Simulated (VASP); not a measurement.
Ni:

```
CELL_PARAMETERS angstrom
0.00000 1.75961 1.75961
1.75961 0.00000 1.75961
1.75961 1.75961 0.00000
ATOMIC_POSITIONS crystal
Ni 0.00000 0.00000 0.00000
```

Base run:

| Quantity | Value |
| --- | --- |
| Program | VASP 6.6.1 |
| Functional | r2SCAN |
| Potentials or basis | VASP PAW PBE potentials, release 64 (Ni) |
| Cutoff | 520 eV |
| k mesh | 18 × 18 × 18 |
| Occupations | fermi-dirac, width 0.08 eV |
| Spin | collinear spin, ferromagnetic start |
| Starting moments | [1.5] μB |

Its results: pressure -6.5 GPa; net moment 0.74 μB per cell; site moments Ni +0.76 μB.

Task: The run is repeated on the same cell with these changes: functional from r2SCAN to PBE; further incar settings from ALGO = Normal; EDIFF = 1e-08; NBANDS = 15 to ALGO = Normal; EDIFF = 1e-06; NBANDS = 15. What comes out?

Result: Pressure 0.0 GPa; net moment 0.61 μB per cell; site moments Ni +0.63 μB.

Caveats: the cell stands under tension (at least some runs); the PAW data sets were made with another functional, which shifts forces and pressure a little (at least some runs).

Cost: of two timed runs behind this, the shorter needed 88 s of wall time and the longer 5.3 min, on one MPI rank of Intel Xeon Platinum 8259CL (Skylake/Cascade Lake). Of these: PBE single point, 88 s. Launch command: `mpirun -np 1 vasp_std > vasp.out`. The hosts were shared with other jobs, which can slow a run.
